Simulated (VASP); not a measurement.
# Rh in VASP: single point with PBEsol

Aim: the single point of Rh with PBEsol.

Everything below comes from runs of VASP 6.6.1. Logs are shortened: lines on timing, memory, paths and dates and some standing lists are left out, and cuts for length are marked.

### Step 1. The cell of the first run

The typed cell holds 4 atoms: a = 4.603 Å, b = 4.603 Å, c = 3.748 Å, α = 90.00°, β = 90.00°, γ = 131.49°.

### Step 2. Single point, PBEsol

Contents of INCAR:

```
SYSTEM = Rh
  PREC = Accurate
  ENCUT = 520
  EDIFF = 1E-7
  ISMEAR = 0
  SIGMA = 0.1
  LREAL = .FALSE.
  LASPH = .TRUE.
  NELM = 80
  ALGO = Fast
  ISIF = 2
  LWAVE = .FALSE.
  LCHARG = .FALSE.
  GGA = PS
  NBANDS = 38
```

Contents of KPOINTS:

```
regular mesh
0
G
  6 6 4
  0 0 0
```

Contents of POSCAR:

```
Rh
1.0
    1.8909028912     -4.1964000993      0.0000000000
    1.8909028912      4.1964000993      0.0000000000
    0.0000000000      0.0000000000      3.7477664145
Rh
4
Direct
    0.1432167286      0.8567832714     -0.0000242751
    0.6432167286      0.3567832714      0.5000242751
    0.8567832714      0.1432167286      1.0000242751
    0.3567832714      0.6432167286      0.4999757249
```

Potentials or basis: VASP PAW PBE potentials, release 64 (Rh_pv).

On the command line:

```bash
$ cat potpaw_PBE.64/Rh_pv/POTCAR > POTCAR
$ mpirun -np 1 vasp_std > vasp.out
```

OUTCAR:

```text
SYSTEM = Rh
   PREC = Accurate
   ENCUT = 520
   EDIFF = 1E-7
   ISMEAR = 0
   LREAL = .FALSE.
   LASPH = .TRUE.
   NELM = 80
   ISIF = 2
   GGA = PS

 ion  position               nearest neighbor table
   1  0.143  0.857  1.000-   3 2.40   4 2.59   4 2.59   3 2.61   3 2.61   2 2.66   2 2.66   2 2.66
                             2 2.66
   2  0.643  0.357  0.500-   4 2.40   3 2.59   3 2.59   4 2.61   4 2.61   1 2.66   1 2.66   1 2.66
                             1 2.66
   3  0.857  0.143  0.000-   1 2.40   2 2.59   2 2.59   1 2.61   1 2.61   4 2.66   4 2.66   4 2.66
                             4 2.66
   4  0.357  0.643  0.500-   2 2.40   1 2.59   1 2.59   2 2.61   2 2.61   3 2.66   3 2.66   3 2.66
                             3 2.66

  LATTYP: Found a base centered orthorhombic cell.
 ALAT       =     3.7818057824
 B/A-ratio  =     2.2192573288
 C/A-ratio  =     0.9909991761

  Lattice vectors:

 A1 = (   1.8909028912,  -4.1964000993,   0.0000000000)
 A2 = (   1.8909028912,   4.1964000993,   0.0000000000)
 A3 = (   0.0000000000,   0.0000000000,   3.7477664145)

Analysis of symmetry for initial positions (statically):
=====================================================================
 Subroutine PRICEL returns:
 Original cell was already a primitive cell.

 Routine SETGRP: Setting up the symmetry group for a
 base centered orthorhombic supercell.

 Subroutine GETGRP returns: Found  8 space group operations
 (whereof  4 operations were pure point group operations)
 out of a pool of  8 trial point group operations.

The static configuration has the point symmetry C_2h.
 The point group associated with its full space group is D_2h.

Analysis of symmetry for dynamics (positions and initial velocities):
=====================================================================
 Subroutine PRICEL returns:
 Original cell was already a primitive cell.

 Routine SETGRP: Setting up the symmetry group for a
 base centered orthorhombic supercell.

 Subroutine GETGRP returns: Found  8 space group operations
 (whereof  4 operations were pure point group operations)
 out of a pool of  8 trial point group operations.

The dynamic configuration has the point symmetry C_2h.
 The point group associated with its full space group is D_2h.

 Subroutine INISYM returns: Found  8 space group operations
 (whereof  4 operations are pure point group operations),
 and found     1 'primitive' translations

----------------------------------------------------------------------------------------

                                     Primitive cell

  volume of cell :      59.4769

  direct lattice vectors                    reciprocal lattice vectors
     1.890902891 -4.196400099  0.000000000     0.264423944 -0.119149745  0.000000000
     1.890902891  4.196400099  0.000000000     0.264423944  0.119149745  0.000000000
     0.000000000  0.000000000  3.747766415     0.000000000  0.000000000  0.266825594

  length of vectors
     4.602747825  4.602747825  3.747766415     0.290028764  0.290028764  0.266825594

  position of ions in fractional coordinates (direct lattice)
     0.143216729  0.856783271  0.999975725
     0.643216729  0.356783271  0.500024275
     0.856783271  0.143216729  0.000024275
     0.356783271  0.643216729  0.499975725

  ion indices of the primitive-cell ions
   primitive index   ion index
                 1           1
                 2           2
                 3           3
                 4           4

----------------------------------------------------------------------------------------

 KPOINTS: regular mesh

Automatic generation of k-mesh.
 Grid dimensions read from file:
 generate k-points for:    6    6    4

 Generating k-lattice:

  Cartesian coordinates                     Fractional coordinates (reciprocal lattice)
     0.044070657 -0.019858291  0.000000000     0.166666667  0.000000000  0.000000000
     0.044070657  0.019858291  0.000000000     0.000000000  0.166666667  0.000000000
     0.000000000  0.000000000  0.066706399     0.000000000  0.000000000  0.250000000

  Length of vectors
     0.048338127  0.048338127  0.066706399

  Shift w.r.t. Gamma in fractional coordinates (k-lattice)
     0.000000000  0.000000000  0.000000000

 Subroutine IBZKPT returns following result:
 ===========================================

 Found     39 irreducible k-points:

 Following reciprocal coordinates:
            Coordinates               Weight
  0.000000  0.000000  0.000000      1.000000
  0.166667 -0.000000  0.000000      4.000000
  0.333333  0.000000  0.000000      4.000000
  0.500000  0.000000  0.000000      2.000000
  0.166667  0.166667  0.000000      2.000000
  0.333333  0.166667  0.000000      4.000000
[... 16 lines left out ...]
  0.333333  0.333333  0.250000      4.000000
  0.500000  0.333333  0.250000      8.000000
 [... further k-points ...]
   k-points           NKPTS =     39   k-points in BZ     NKDIM =     39   number of bands    NBANDS=     38
   number of dos      NEDOS =    301   number of ions     NIONS =      4
   total plane-waves  NPLWV =  36288
   dimension x,y,z NGX =    36 NGY =   36 NGZ =   28
   dimension x,y,z NGXF=    72 NGYF=   72 NGZF=   56
   ions per type =               4
   NGX,Y,Z   is equivalent  to a cutoff of  13.00, 13.00, 12.42 a.u.
   NGXF,Y,Z  is equivalent  to a cutoff of  26.01, 26.01, 24.84 a.u.
 SYSTEM =  Rh
   PREC   = accura    normal or accurate (medium, high low for compatibility)
   ISTART =      0    job   : 0-new  1-cont  2-samecut
   ICHARG =      2    charge: 1-file 2-atom 10-const
   ISPIN  =      1    spin polarized calculation?
   LNONCOLLINEAR =      F non collinear calculations
   LSORBIT =      F    spin-orbit coupling
   LASPH  =      T    aspherical Exc in radial PAW
   ENCUT  =  520.0 eV  38.22 Ry    6.18 a.u.   8.56  8.56  6.97*2*pi/ulx,y,z
   NELM   =     80;   NELMIN=  2; NELMDL= -5     # of ELM steps
   EDIFF  = 0.1E-06   stopping-criterion for ELM
   LREAL  =      F    real-space projection
   EDIFFG = 0.1E-05   stopping-criterion for IOM
   NSW    =      0    number of steps for IOM
   IBRION =     -1    ionic relax: 0-MD 1-quasi-New 2-CG
   NFREE  =      0    steps in history (QN), initial steepest desc. (CG)
   ISIF   =      2    stress and relaxation
   ISYM   =      2    0-nonsym 1-usesym 2-fastsym
   POTIM  = 0.5000    time-step for ionic-motion
   TEBEG  =    0.0;   TEEND  =   0.0 temperature during run
   PSTRESS=    0.0 pullay stress
   NELECT =      60.0000    total number of electrons
   NUPDOWN=      -1.0000    fix difference up-down
   EMIN   =  10.00;   EMAX   =-10.00  energy-range for DOS
   EFERMI =   0.00;   METHOD = LEGACY
   ISMEAR =     0;   SIGMA  =   0.10  broadening in eV -4-tet -1-fermi 0-gaus
   EFERMI_NEDOS =   21; number of points for ismear=-14 and -15
   IALGO  =     68    algorithm
   IMIX   =      4    mixing-type and parameters
     AMIX     =   0.40;   BMIX     =  1.00
     AMIX_MAG =   1.60;   BMIX_MAG =  1.00
  volume/ion in A,a.u.               =      14.87       100.34
  Fermi-wavevector in a.u.,A,eV,Ry     =   1.641884  3.102710 36.678339  2.695782
  Thomas-Fermi vector in A             =   2.732279
   LORBIT       =      0    0 simple, 1 ext, 2 COOP (PROOUT), +10 PAW based schemes
   GGA     = PS    functional components
   LHFCALC =     F    Hartree Fock is set to
   AEXX    =    0.0000 exact exchange contribution
   IVDW    =     0    specifies the selected vdW correction
   LEPSILON=     F    determine dielectric tensor
   LRPA    =     F    only Hartree local field effects (RPA)
 non-spin polarized calculation
 RMM-DIIS sequential band-by-band and
 Gauss-broadening in eV      SIGMA  =   0.10
  energy-cutoff  :      520.00
  volume of cell :       59.48
 maximum number of plane-waves:      1622
 NGX is ok and might be reduce to    36

 number of electron      59.9999992 magnetization

 Free energy of the ion-electron system (eV)
  ---------------------------------------------------
  ext. energy  EPLUGINS =         0.00000000
  ---------------------------------------------------
  free energy    TOTEN  =       -31.00466786 eV

  energy without entropy =      -30.97899900  energy(sigma->0) =      -30.99183343

 E-fermi :  10.5441     XC(G=0): -13.6002

 val. band max:       10.5254777866   @ k =   0.3333   0.0000   0.2500
 cond. band min:      10.5524016126   @ k =   0.5000   0.1667   0.0000
 fundamental gap:      0.0269238260
 Fermi energy:        10.5440684102

 k-point     1 :       0.0000    0.0000    0.0000
  band No.  band energies     occupation
      1     -36.7962      2.00000
      2     -36.4702      2.00000
      3     -36.4586      2.00000
      4     -36.3786      2.00000
      5     -36.1324      2.00000
      6     -36.0741      2.00000
[... 30 lines left out ...]
     37      19.4931      0.00000
     38      20.4575      0.00000

 k-point     2 :       0.1667   -0.0000    0.0000
  band No.  band energies     occupation
      1     -36.7650      2.00000
      2     -36.4808      2.00000
      3     -36.4264      2.00000
      4     -36.3569      2.00000
      5     -36.1059      2.00000
      6     -36.0569      2.00000
[... 30 lines left out ...]
     37      17.9619      0.00000
     38      20.0140      0.00000

 k-point     3 :       0.3333    0.0000    0.0000
  band No.  band energies     occupation
      1     -36.6843      2.00000
      2     -36.5175      2.00000
      3     -36.3380      2.00000
      4     -36.2887      2.00000
      5     -36.0925      2.00000
      6     -36.0795      2.00000
[... 30 lines left out ...]
     37      18.8230      0.00000
[... 781 lines left out ...]
 k-point    23 :       0.3333    0.3333    0.2500
  band No.  band energies     occupation
      1     -36.6244      2.00000
      2     -36.5084      2.00000
      3     -36.3551      2.00000
      4     -36.2723      2.00000
      5     -36.2444      2.00000
      6     -36.1439      2.00000
[... 30 lines left out ...]
     37      17.1809      0.00000
     38      18.5222      0.00000

 k-point    24 :       0.5000    0.3333    0.2500
  band No.  band energies     occupation
      1     -36.5513      2.00000
      2     -36.4756      2.00000
      3     -36.3680      2.00000
      4     -36.3040      2.00000
      5     -36.2297      2.00000
      6     -36.0658      2.00000
[... 30 lines left out ...]
     37      16.9083      0.00000
     38      20.7606      0.00000

 [... further k-points ...]

------------------------ aborting loop because EDIFF is reached ----------------------------------------

  FORCE on cell =-STRESS in cart. coord.  units (eV):
  Direction    XX          YY          ZZ          XY          YZ          ZX
  --------------------------------------------------------------------------------------
  -------------------------------------------------------------------------------------
  Total       -0.0941194      0.0275119     -0.0159872      0.0000000      0.0000000      0.0000000
  in kB       -2.5353692      0.7411087     -0.4306586      0.0000000      0.0000000      0.0000000
  external PRESSURE =      -0.7416397 kB  Pullay stress =       0.0000000 kB

 VOLUME and BASIS-vectors are now :
 -----------------------------------------------------------------------------
  energy-cutoff  :      520.00
  volume of cell :       59.48
      direct lattice vectors                 reciprocal lattice vectors
     1.890902891 -4.196400099  0.000000000     0.264423944 -0.119149745  0.000000000
     1.890902891  4.196400099  0.000000000     0.264423944  0.119149745  0.000000000
     0.000000000  0.000000000  3.747766415     0.000000000  0.000000000  0.266825594

 POSITION                                       TOTAL-FORCE (eV/Angst)
 -----------------------------------------------------------------------------------
      1.89090      2.99441      3.74768         0.000000     -0.017958      0.001203
      1.89090     -1.20199      1.87397         0.000000     -0.017958     -0.001203
      1.89090     -2.99441      0.00009         0.000000      0.017958     -0.001203
      1.89090      1.20199      1.87379         0.000000      0.017958      0.001203
 -----------------------------------------------------------------------------------
    total drift:                               -0.000000     -0.000000      0.000000

  FREE ENERGIE OF THE ION-ELECTRON SYSTEM (eV)
  ---------------------------------------------------
  free  energy   TOTEN  =       -31.0046678596 eV

  energy  without entropy=      -30.9789989995  energy(sigma->0) =      -30.99183343
```

It took 52 s on 1 thread of AMD EPYC 9R45 (Zen 5), shared host; peak memory 0.18 GiB.

What came out:

| Property | Result |
| --- | --- |
| Free energy | -31.0047 eV |
| Pressure | -0.1 GPa |
| Largest force | 0.018 eV/Å |
| Band gap on the k mesh | zero (bands 30 and 31 overlap by 1.64 eV) |

Forces on the atoms (eV/Å):
```
Rh   0.000 -0.018  0.001
Rh   0.000 -0.018 -0.001
Rh   0.000  0.018 -0.001
Rh   0.000  0.018  0.001
```

Stress tensor (GPa, compression positive):
```
-0.25  0.00  0.00
 0.00  0.07  0.00
 0.00  0.00 -0.04
```

Caveat: the k points lie up to 0.42 Å⁻¹ apart, too coarse for converged energies and pressures of a metal; the PAW data sets were made with another functional, which shifts forces and pressure a little.

The gap in the log of VASP goes by the Fermi energy; the results here count the filled bands.